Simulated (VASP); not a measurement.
# Y (P6_3/mmc) in VASP: further runs

Runs on Y. Level: PBEsol. Tasks: single point.

All numbers are computed with VASP 6.6.1; they aren't measurements. Logs are shortened: lines on timing, memory, paths and dates and some standing lists are left out, and cuts for length are marked.

## 1. The cell of the first run

Symmetry: P6_3/mmc, No. 194, hexagonal system. The conventional cell has a = 3.855 Å, b = 3.855 Å, c = 5.157 Å, α = 90.00°, β = 90.00°, γ = 120.00°. Within 4.5 Å of Y (site symmetry -6m2) lie 12 Y at 3.41 to 3.85 Å.

## 2. Single point, PBEsol

Input file INCAR:

```
SYSTEM = Y
ALGO = Fast
EDIFF = 1E-6
ENCUT = 520
GGA = PS
ISIF = 2
ISMEAR = 0
LASPH = .TRUE.
LCHARG = .FALSE.
LREAL = .FALSE.
LWAVE = .FALSE.
NBANDS = 18
NELM = 100
PREC = Accurate
SIGMA = 0.15
```

Input file KPOINTS:

```
k-points
0
G
  18 18 10
  0 0 0
```

Input file POSCAR:

```
Y
1.0
    3.8547679461      0.0000000000      0.0000000000
   -1.9273839730      3.3383269671      0.0000000000
    0.0000000000      0.0000000000      5.1572403763
Y
2
Direct
    0.3333333333      0.6666666667      0.2500000000
    0.6666666667      0.3333333333      0.7500000000
```

Potentials or basis: VASP PAW PBE potentials, release 64 (Y_sv).

Started as:

```console
> cat potpaw_PBE.64/Y_sv/POTCAR > POTCAR
> mpirun -np 1 vasp_std > vasp.out
```

OUTCAR:

```text
SYSTEM = Y
   EDIFF = 1E-6
   ENCUT = 520
   GGA = PS
   ISIF = 2
   ISMEAR = 0
   LASPH = .TRUE.
   LREAL = .FALSE.
   NELM = 100
   PREC = Accurate

 ion  position               nearest neighbor table
   1  0.333  0.667  0.250-   2 3.41   2 3.41   2 3.41   2 3.41   2 3.41   2 3.41
   2  0.667  0.333  0.750-   1 3.41   1 3.41   1 3.41   1 3.41   1 3.41   1 3.41

  LATTYP: Found a hexagonal cell.
 ALAT       =     3.8547679461
 C/A-ratio  =     1.3378860799

  Lattice vectors:

 A1 = (   3.8547679461,   0.0000000000,   0.0000000000)
 A2 = (  -1.9273839730,   3.3383269671,   0.0000000000)
 A3 = (   0.0000000000,   0.0000000000,   5.1572403763)

Analysis of symmetry for initial positions (statically):
=====================================================================
 Subroutine PRICEL returns:
 Original cell was already a primitive cell.

 Routine SETGRP: Setting up the symmetry group for a
 hexagonal supercell.

 Subroutine GETGRP returns: Found 24 space group operations
 (whereof 12 operations were pure point group operations)
 out of a pool of 24 trial point group operations.

The static configuration has the point symmetry D_3d.
 The point group associated with its full space group is D_6h.

Analysis of symmetry for dynamics (positions and initial velocities):
=====================================================================
 Subroutine PRICEL returns:
 Original cell was already a primitive cell.

 Routine SETGRP: Setting up the symmetry group for a
 hexagonal supercell.

 Subroutine GETGRP returns: Found 24 space group operations
 (whereof 12 operations were pure point group operations)
 out of a pool of 24 trial point group operations.

The dynamic configuration has the point symmetry D_3d.
 The point group associated with its full space group is D_6h.

 Subroutine INISYM returns: Found 24 space group operations
 (whereof 12 operations are pure point group operations),
 and found     1 'primitive' translations

----------------------------------------------------------------------------------------

                                     Primitive cell

  volume of cell :      66.3658

  direct lattice vectors                    reciprocal lattice vectors
     3.854767946  0.000000000  0.000000000     0.259418988  0.149775623  0.000000000
    -1.927383973  3.338326967  0.000000000     0.000000000  0.299551245  0.000000000
     0.000000000  0.000000000  5.157240376     0.000000000  0.000000000  0.193902151

  length of vectors
     3.854767946  3.854767946  5.157240376     0.299551245  0.299551245  0.193902151

  position of ions in fractional coordinates (direct lattice)
     0.333333333  0.666666667  0.250000000
     0.666666667  0.333333333  0.750000000

  ion indices of the primitive-cell ions
   primitive index   ion index
                 1           1
                 2           2

----------------------------------------------------------------------------------------

 KPOINTS: k-points

Automatic generation of k-mesh.
 Grid dimensions read from file:
 generate k-points for:   18   18   10

 Generating k-lattice:

  Cartesian coordinates                     Fractional coordinates (reciprocal lattice)
     0.014412166  0.008320868  0.000000000     0.055555556  0.000000000  0.000000000
     0.000000000  0.016641736  0.000000000     0.000000000  0.055555556  0.000000000
     0.000000000  0.000000000  0.019390215     0.000000000  0.000000000  0.100000000

  Length of vectors
     0.016641736  0.016641736  0.019390215

  Shift w.r.t. Gamma in fractional coordinates (k-lattice)
     0.000000000  0.000000000  0.000000000

 Subroutine IBZKPT returns following result:
 ===========================================

 Found    222 irreducible k-points:

 Following reciprocal coordinates:
            Coordinates               Weight
  0.000000  0.000000  0.000000      1.000000
  0.055556  0.000000  0.000000      6.000000
  0.111111  0.000000  0.000000      6.000000
  0.166667  0.000000  0.000000      6.000000
  0.222222  0.000000  0.000000      6.000000
  0.277778  0.000000  0.000000      6.000000
[... 16 lines left out ...]
  0.333333  0.111111  0.000000     12.000000
  0.388889  0.111111  0.000000     12.000000
 [... further k-points ...]
   k-points           NKPTS =    222   k-points in BZ     NKDIM =    222   number of bands    NBANDS=     18
   number of dos      NEDOS =    301   number of ions     NIONS =      2
   total plane-waves  NPLWV =  36000
   dimension x,y,z NGX =    30 NGY =   30 NGZ =   40
   dimension x,y,z NGXF=    60 NGYF=   60 NGZF=   80
   ions per type =               2
   NGX,Y,Z   is equivalent  to a cutoff of  12.94, 12.94, 12.89 a.u.
   NGXF,Y,Z  is equivalent  to a cutoff of  25.88, 25.88, 25.79 a.u.
 SYSTEM =  Y
   PREC   = accura    normal or accurate (medium, high low for compatibility)
   ISTART =      0    job   : 0-new  1-cont  2-samecut
   ICHARG =      2    charge: 1-file 2-atom 10-const
   ISPIN  =      1    spin polarized calculation?
   LNONCOLLINEAR =      F non collinear calculations
   LSORBIT =      F    spin-orbit coupling
   LASPH  =      T    aspherical Exc in radial PAW
   ENCUT  =  520.0 eV  38.22 Ry    6.18 a.u.   7.17  7.17  9.59*2*pi/ulx,y,z
   NELM   =    100;   NELMIN=  2; NELMDL= -5     # of ELM steps
   EDIFF  = 0.1E-05   stopping-criterion for ELM
   LREAL  =      F    real-space projection
   EDIFFG = 0.1E-04   stopping-criterion for IOM
   NSW    =      0    number of steps for IOM
   IBRION =     -1    ionic relax: 0-MD 1-quasi-New 2-CG
   NFREE  =      0    steps in history (QN), initial steepest desc. (CG)
   ISIF   =      2    stress and relaxation
   ISYM   =      2    0-nonsym 1-usesym 2-fastsym
   POTIM  = 0.5000    time-step for ionic-motion
   TEBEG  =    0.0;   TEEND  =   0.0 temperature during run
   PSTRESS=    0.0 pullay stress
   NELECT =      22.0000    total number of electrons
   NUPDOWN=      -1.0000    fix difference up-down
   EMIN   =  10.00;   EMAX   =-10.00  energy-range for DOS
   EFERMI =   0.00;   METHOD = LEGACY
   ISMEAR =     0;   SIGMA  =   0.15  broadening in eV -4-tet -1-fermi 0-gaus
   EFERMI_NEDOS =   21; number of points for ismear=-14 and -15
   IALGO  =     68    algorithm
   IMIX   =      4    mixing-type and parameters
     AMIX     =   0.40;   BMIX     =  1.00
     AMIX_MAG =   1.60;   BMIX_MAG =  1.00
  volume/ion in A,a.u.               =      33.18       223.93
  Fermi-wavevector in a.u.,A,eV,Ry     =   1.133011  2.141081 17.465997  1.283715
  Thomas-Fermi vector in A             =   2.269713
   LORBIT       =      0    0 simple, 1 ext, 2 COOP (PROOUT), +10 PAW based schemes
   GGA     = PS    functional components
   LHFCALC =     F    Hartree Fock is set to
   AEXX    =    0.0000 exact exchange contribution
   IVDW    =     0    specifies the selected vdW correction
   LEPSILON=     F    determine dielectric tensor
   LRPA    =     F    only Hartree local field effects (RPA)
 non-spin polarized calculation
 RMM-DIIS sequential band-by-band and
 Gauss-broadening in eV      SIGMA  =   0.15
  energy-cutoff  :      520.00
  volume of cell :       66.37
 maximum number of plane-waves:      1812
 NGX is ok and might be reduce to    30

 number of electron      21.9999999 magnetization

 Free energy of the ion-electron system (eV)
  ---------------------------------------------------
  ext. energy  EPLUGINS =         0.00000000
  ---------------------------------------------------
  free energy    TOTEN  =       -13.46081488 eV

  energy without entropy =      -13.42194286  energy(sigma->0) =      -13.44137887

 E-fermi :   2.7713     XC(G=0):  -9.4832

 val. band max:        2.7711114682   @ k =   0.3333   0.2778   0.5000
 cond. band min:       2.7762785918   @ k =   0.1667   0.1667   0.2000
 fundamental gap:      0.0051671237
 Fermi energy:         2.7712908838

 k-point     1 :       0.0000    0.0000    0.0000
  band No.  band energies     occupation
      1     -39.8570      2.00000
      2     -39.7359      2.00000
      3     -20.2246      2.00000
      4     -19.7737      2.00000
      5     -19.7737      2.00000
      6     -19.5920      2.00000
[... 10 lines left out ...]
     17       5.1407      0.00000
     18       5.8111      0.00000

 k-point     2 :       0.0556    0.0000    0.0000
  band No.  band energies     occupation
      1     -39.8557      2.00000
      2     -39.7363      2.00000
      3     -20.2190      2.00000
      4     -19.7798      2.00000
      5     -19.7771      2.00000
      6     -19.5994      2.00000
[... 10 lines left out ...]
     17       5.1860      0.00000
     18       5.9253      0.00000

 k-point     3 :       0.1111    0.0000    0.0000
  band No.  band energies     occupation
      1     -39.8518      2.00000
      2     -39.7372      2.00000
      3     -20.2024      2.00000
      4     -19.7973      2.00000
      5     -19.7867      2.00000
      6     -19.6205      2.00000
[... 10 lines left out ...]
     17       5.3202      0.00000
     18       6.1818      0.00000

 k-point     4 :       0.1667    0.0000    0.0000
  band No.  band energies     occupation
      1     -39.8457      2.00000
      2     -39.7389      2.00000
      3     -20.1757      2.00000
      4     -19.8244      2.00000
      5     -19.8008      2.00000
      6     -19.6521      2.00000
[... 375 lines left out ...]
      4     -19.9299      2.00000
      5     -19.8679      2.00000
      6     -19.7558      2.00000
[... 10 lines left out ...]
     17       6.6548      0.00000
     18       7.3653      0.00000

 k-point    23 :       0.3333    0.1111    0.0000
  band No.  band energies     occupation
      1     -39.8070      2.00000
      2     -39.7553      2.00000
      3     -19.9928      2.00000
      4     -19.9597      2.00000
      5     -19.8730      2.00000
      6     -19.7843      2.00000
[... 10 lines left out ...]
     17       7.0394      0.00000
     18       7.5966      0.00000

 k-point    24 :       0.3889    0.1111    0.0000
  band No.  band energies     occupation
      1     -39.7998      2.00000
      2     -39.7597      2.00000
      3     -19.9793      2.00000
      4     -19.9554      2.00000
      5     -19.8734      2.00000
      6     -19.8055      2.00000
[... 10 lines left out ...]
     17       7.4374      0.00000
     18       7.8623      0.00000

 [... further k-points ...]

------------------------ aborting loop because EDIFF is reached ----------------------------------------

  FORCE on cell =-STRESS in cart. coord.  units (eV):
  Direction    XX          YY          ZZ          XY          YZ          ZX
  --------------------------------------------------------------------------------------
  -------------------------------------------------------------------------------------
  Total       -1.9834367     -1.9834367      1.3035261     -0.0000000      0.0000000      0.0000000
  in kB      -47.8833418    -47.8833418     31.4692088     -0.0000000      0.0000000      0.0000000
  external PRESSURE =     -21.4324916 kB  Pullay stress =       0.0000000 kB

 VOLUME and BASIS-vectors are now :
 -----------------------------------------------------------------------------
  energy-cutoff  :      520.00
  volume of cell :       66.37
      direct lattice vectors                 reciprocal lattice vectors
     3.854767946  0.000000000  0.000000000     0.259418988  0.149775623  0.000000000
    -1.927383973  3.338326967  0.000000000     0.000000000  0.299551245  0.000000000
     0.000000000  0.000000000  5.157240376     0.000000000  0.000000000  0.193902151

 POSITION                                       TOTAL-FORCE (eV/Angst)
 -----------------------------------------------------------------------------------
     -0.00000      2.22555      1.28931         0.000000     -0.000000      0.000000
      1.92738      1.11278      3.86793        -0.000000      0.000000      0.000000
 -----------------------------------------------------------------------------------
    total drift:                               -0.000000      0.000000     -0.000000

  FREE ENERGIE OF THE ION-ELECTRON SYSTEM (eV)
  ---------------------------------------------------
  free  energy   TOTEN  =       -13.4608148849 eV

  energy  without entropy=      -13.4219428625  energy(sigma->0) =      -13.44137887
```

It took 7.5 min on 1 thread of AMD EPYC 7R43 (Zen 3), shared host; peak memory 0.35 GiB.

Results:

| Quantity | Value |
| --- | --- |
| Free energy | -13.4608 eV |
| Pressure | -2.1 GPa |
| Band gap on the k mesh | zero (bands 11 and 12 overlap by 2.13 eV) |

Stress tensor (GPa, compression positive):
```
-4.79  0.00  0.00
 0.00 -4.79  0.00
 0.00  0.00  3.15
```

Levels at points of the mesh, in eV from the Fermi level:
| k point | band 8 | band 9 | band 10 | band 11 | band 12 | band 13 | band 14 | band 15 |
| --- | --- | --- | --- | --- | --- | --- | --- | --- |
| (0.00, 0.00, 0.00) | -22.25 | -4.60 | -1.65 | 1.47 | 1.47 | 1.99 | 1.99 | 2.09 |
| (0.50, 0.00, 0.00) | -22.37 | -1.81 | -1.20 | -0.47 | -0.46 | 0.85 | 2.08 | 2.77 |
| (0.00, 0.00, 0.50) | -22.45 | -2.84 | -2.84 | 1.11 | 1.11 | 1.11 | 1.11 | 1.61 |
| (0.50, 0.00, 0.50) | -22.37 | -1.53 | -1.53 | 0.35 | 0.35 | 1.53 | 1.53 | 2.26 |

Caveat: the stress differs along the axes, from -5 to 3 GPa; the PAW data sets were made with another functional, which shifts forces and pressure a little.

## 3. Single point, PBEsol

Input file INCAR:

```
PREC = Accurate ; ENCUT = 520
EDIFF = 1E-6 ; ISMEAR = 0
SIGMA = 0.15 ; LREAL = F
LASPH = T ; NELM = 80
ALGO = Fast ; ISIF = 2
LWAVE = F ; LCHARG = F
GGA = PS ; NBANDS = 18
```

Input file KPOINTS:

```
Automatic mesh
0
Gamma
  18 18 10
```

Input file POSCAR:

```
Y
1.0
    3.4361923415      0.0000000000      0.0000000000
   -1.7180961707      2.9758298601      0.0000000000
    0.0000000000      0.0000000000      6.4902125669
Y
2
Direct
    0.3333333333      0.6666666667      0.2500000000
    0.6666666667      0.3333333333      0.7500000000
```

Potentials or basis: VASP PAW PBE potentials, release 64 (Y_sv).

Started as:

```console
> cat potpaw_PBE.64/Y_sv/POTCAR > POTCAR
> mpirun -np 1 vasp_std > vasp.out
```

Run time: 8.4 min. Hardware: 1 thread of AMD EPYC 7R43 (Zen 3), shared host; peak memory 0.35 GiB.

The run converged. Its results:

| Quantity | Value |
| --- | --- |
| Free energy | -13.3890 eV |
| Pressure | -2.0 GPa |
| Band gap on the k mesh | zero (bands 11 and 12 overlap by 0.55 eV) |

Stress tensor (GPa, compression positive):
```
 0.89  0.00  0.00
 0.00  0.89  0.00
 0.00  0.00 -7.67
```

Levels at points of the mesh, in eV from the Fermi level:
```tsv
k point	band 7	band 8	band 9	band 10	band 11	band 12	band 13	band 14	band 15	band 16
(0.00, 0.00, 0.00)	-22.30	-22.30	-4.68	-2.30	-0.10	0.78	1.93	1.93	2.22	2.22
(0.50, 0.00, 0.00)	-22.47	-22.44	-1.57	-1.28	-0.96	0.45	0.73	1.38	2.37	4.89
(0.00, 0.00, 0.50)	-22.32	-22.32	-3.60	-3.60	0.21	0.21	1.99	1.99	1.99	1.99
(0.50, 0.00, 0.50)	-22.47	-22.47	-1.65	-1.65	-0.27	-0.27	1.51	1.51	3.32	3.32
```

Caveat: the stress differs along the axes, from -8 to 1 GPa; the PAW data sets were made with another functional, which shifts forces and pressure a little.
